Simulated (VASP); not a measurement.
Wanted: the native input for a VASP 6.6.1 run.

- Task: single point
- Functional: r2SCAN
- Potentials or basis: VASP PAW PBE potentials, release 64 (Tl_d)
- Cutoff: 520 eV
- k mesh: 12 × 12 × 12
- Occupations: fermi-dirac, width 0.1 eV
- Spin: no spin polarisation
- Dipole correction: no
- Further INCAR settings: ALGO = Normal; EDIFF = 1e-06; NBANDS = 12

Tl:

```
CELL_PARAMETERS angstrom
0.00000 2.43012 2.43012
2.43012 0.00000 2.43012
2.43012 2.43012 0.00000
ATOMIC_POSITIONS crystal
Tl 0.00000 0.00000 0.00000
```

This isn't the form of Tl at room conditions, which is hcp.

These files were run (other wordings do the same):

POSCAR

```
Tl
1.0
    0.0000000000      2.4301159349      2.4301159349
    2.4301159349      0.0000000000      2.4301159349
    2.4301159349      2.4301159349      0.0000000000
Tl
1
Direct
    0.0000000000      0.0000000000      0.0000000000
```

INCAR.step1

```
SYSTEM = Tl
PREC = Accurate
ENCUT = 520
ISMEAR = -1
SIGMA = 0.1
LREAL = .FALSE.
LASPH = .TRUE.
NELM = 100
NBANDS = 12
GGA = PE
ALGO = Normal
EDIFF = 1E-4
LWAVE = .TRUE.
LCHARG = .FALSE.
```

INCAR.step2

```
SYSTEM = Tl
PREC = Accurate
ENCUT = 520
EDIFF = 1E-6
ISMEAR = -1
SIGMA = 0.1
LREAL = .FALSE.
LASPH = .TRUE.
NELM = 100
ALGO = Normal
ISIF = 2
LWAVE = .FALSE.
LCHARG = .FALSE.
METAGGA = R2SCAN
LMIXTAU = .TRUE.
NBANDS = 12
ISTART = 1
```

KPOINTS

```
regular mesh
0
G
  12 12 12
  0 0 0
```

Potentials or basis: VASP PAW PBE potentials, release 64 (Tl_d).

Run with:

```console
$ cat potpaw_PBE.64/Tl_d/POTCAR > POTCAR
$ cp INCAR.step1 INCAR
$ mpirun -np 1 vasp_std > vasp.out
$ cp INCAR.step2 INCAR
$ mpirun -np 1 vasp_std > vasp.out
```

It gave:

| Property | Result |
| --- | --- |
| Pressure | 1.5 GPa |
| Band gap on the k mesh | zero (an odd number of electrons rules out a gap without spin polarisation) |

Caveat: the PAW data sets were made with another functional, which shifts forces and pressure a little; spin-orbit coupling is left out, which moves the levels of the heavy elements.

Run time: 110 s on 1 thread of AMD EPYC 9755 128-Core Processor (shared host), peak memory 0.14 GiB.
